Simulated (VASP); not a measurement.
Set up this calculation in VASP 6.6.1, as the native input.

```yaml
Task: single point
Functional: BLYP
Dispersion: D3(BJ)
Potentials_or_basis: VASP PAW PBE potentials, release 64 (Ti_sv)
Cutoff: 500 eV
k_mesh: 15 × 15 × 15
Occupations: fermi-dirac, width 0.05 eV
Spin: no spin polarisation
Dipole_correction: no
Further_INCAR_settings: ALGO = Normal; EDIFF = 1e-06; NBANDS = 12
```

The structure of Ti lies in POSCAR:

```
Ti
1.0
    0.0000000000      1.9805357276      1.9805357276
    1.9805357276      0.0000000000      1.9805357276
    1.9805357276      1.9805357276      0.0000000000
Ti
1
Direct
    0.0000000000      0.0000000000      0.0000000000
```

This isn't the form of Ti at room conditions, which is hcp.

The input as run:

INCAR

```
SYSTEM = Ti
PREC = Accurate ; ENCUT = 500
EDIFF = 1E-6 ; ISMEAR = -1
SIGMA = 0.05 ; LREAL = .FALSE.
LASPH = .TRUE. ; NELM = 120
ALGO = Normal ; ISIF = 2
LWAVE = .FALSE. ; LCHARG = .FALSE.
GGA = B5 ; ALDAX = 1.0
AGGAX = 1.0 ; AGGAC = 1.0
ALDAC = 0.0 ; IVDW = 12
VDW_S6 = 1.0 ; VDW_S8 = 2.6996
VDW_A1 = 0.4298 ; VDW_A2 = 4.2359
NBANDS = 12 ; GGA_COMPAT = .FALSE.
```

KPOINTS

```
Automatic mesh
0
G
  15 15 15
  0 0 0
```

Potentials or basis: VASP PAW PBE potentials, release 64 (Ti_sv).

Command:

```sh
$ cat potpaw_PBE.64/Ti_sv/POTCAR > POTCAR
$ mpirun -np 1 vasp_std > vasp.out
```

It gave:

- Pressure: -0.3 GPa
- Band gap on the k mesh: zero (bands 6 and 7 overlap by 1.21 eV)
- Dispersion energy per atom: -1.600 eV

Caveat: the dispersion term is far too large for a dense solid, which distorts pressure and volume; the PAW data sets were made with another functional, which shifts forces and pressure a little.

Run time: 34 s on 1 thread of Intel Xeon 8259CL, with other jobs on the host, peak memory 0.15 GiB.
